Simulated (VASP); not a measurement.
Input of a VASP 6.6.1 run:

INCAR

```
  PREC = Accurate
  ENCUT = 500
  EDIFF = 1E-6
  ISMEAR = 0
  SIGMA = 0.2
  LREAL = False
  LASPH = True
  NELM = 120
  ALGO = Normal
  ISIF = 2
  LWAVE = False
  LCHARG = True
  GGA = PE
  LELF = True
  LVHAR = True
  NBANDS = 52
  GGA_COMPAT = False
```

The input KPOINTS:

```
Automatic mesh
0
Gamma
  6 4 4
```

Contents of POSCAR:

```
Si4GePt
1.0
    1.8027409492     -3.1224389168      0.0000000000
   -5.4082228474     -3.1224389169      0.0000000000
    0.0000000000      0.0000000000     -8.8868585101
Si Ge Pt
8 2 2
Direct
    0.5000000000      0.8333333333      0.3308129440
    1.0000000000      0.3333333333      0.3308129440
    1.0000000000      1.0000000000      0.1581282366
    0.5000000000      0.5000000000      0.1581282366
    0.5000000000      0.5000000000      0.8418717634
    1.0000000000      1.0000000000      0.8418717634
    0.5000000000      0.8333333333      0.6691870560
    1.0000000000      0.3333333333      0.6691870560
    1.0000000000      0.6666666667      0.5000000000
    0.5000000000      0.1666666667      0.5000000000
    1.0000000000      0.6666666667      1.0000000000
    0.5000000000      0.1666666667      1.0000000000
```

Potentials or basis: VASP PAW PBE potentials, release 64 (Si, Ge_d, Pt).

Run with:

```sh
$ cat potpaw_PBE.64/Si/POTCAR potpaw_PBE.64/Ge_d/POTCAR potpaw_PBE.64/Pt/POTCAR > POTCAR
$ mpirun -np 1 vasp_std > vasp.out
```

**Question.** Estimate the largest force.

**Answer.** 0.050 eV/Å.

**Question.** Predict the band gap on the k mesh.

**Answer.** Zero (bands 40 and 41 overlap by 1.86 eV).

**Question.** Predict the pressure.

**Answer.** 0.1 GPa.

Stress tensor (GPa, compression positive):
```
-0.16 -0.15  0.00
-0.15  0.01  0.00
 0.00  0.00  0.49
```

Caveat: spin-orbit coupling is left out, which moves the levels of the heavy elements.

Time and hardware: the PBE single point behind this (12 atoms in its input) needed 6.9 min (wall time) on one MPI rank of virtual AMD Turin. The host was shared with other jobs.
